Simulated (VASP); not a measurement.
Input of a VASP 6.6.1 run:

The input INCAR:

```
ALGO     = Normal         # electronic algorithm
EDIFF    = 1E-7           # SCF threshold, eV
EDIFFG   = -0.02          # ionic threshold
ENCUT    = 500            # plane-wave cutoff, eV
GGA      = PE             # functional
GGA_COMPAT= F            
IBRION   = 2              # ionic algorithm
ISIF     = 3              # what is computed and relaxed
ISMEAR   = 0              # smearing method
LASPH    = T              # aspherical terms in the spheres
LCHARG   = F              # write CHGCAR
LREAL    = F              # projectors in reciprocal space
LWAVE    = F              # write WAVECAR
NELM     = 120            # most SCF steps
NELMIN   = 4            
NSW      = 80             # ionic steps
PREC     = Accurate       # precision mode
SIGMA    = 0.05           # smearing width, eV
```

KPOINTS

```
k-points
0
Gamma
  12 12 12
```

The input POSCAR:

```
K
1.0
   -2.6125000000      2.6125000000      2.6125000000
    2.6125000000     -2.6125000000      2.6125000000
    2.6125000000      2.6125000000     -2.6125000000
K
1
Direct
    0.0000000000      0.0000000000      0.0000000000
```

Potentials or basis: VASP PAW PBE potentials, release 64 (K_sv).

Run with:

```console
$ cat potpaw_PBE.64/K_sv/POTCAR > POTCAR
$ mpirun -np 1 vasp_std > vasp.out
```

Q: Estimate the band gap on the k mesh.

A: Zero (an odd number of electrons rules out a gap without spin polarisation).

Q: Estimate the relaxed cell.

A: a = 4.563 Å, b = 4.563 Å, c = 4.563 Å, α = 109.47°, β = 109.47°, γ = 109.47°.

Q: Estimate the space group after relaxing (to 0.1 Å).

A: Im-3m (No. 229).

Q: Estimate the relaxed volume.

A: 73.15 Å³/atom.

Final structure:
```
K
1.0
    -2.63459    2.63459    2.63459
     2.63459   -2.63459    2.63459
     2.63459    2.63459   -2.63459
K
1
Direct
  0.00000 0.00000 0.00000
```

PBE usually gives volumes a little too large and moduli too small. Zero-point motion and thermal expansion aren't in these numbers.

Cost: the PBE cell relaxation behind this took 55 s on one MPI rank of Intel Xeon (Emerald Rapids). The host was shared with other jobs.
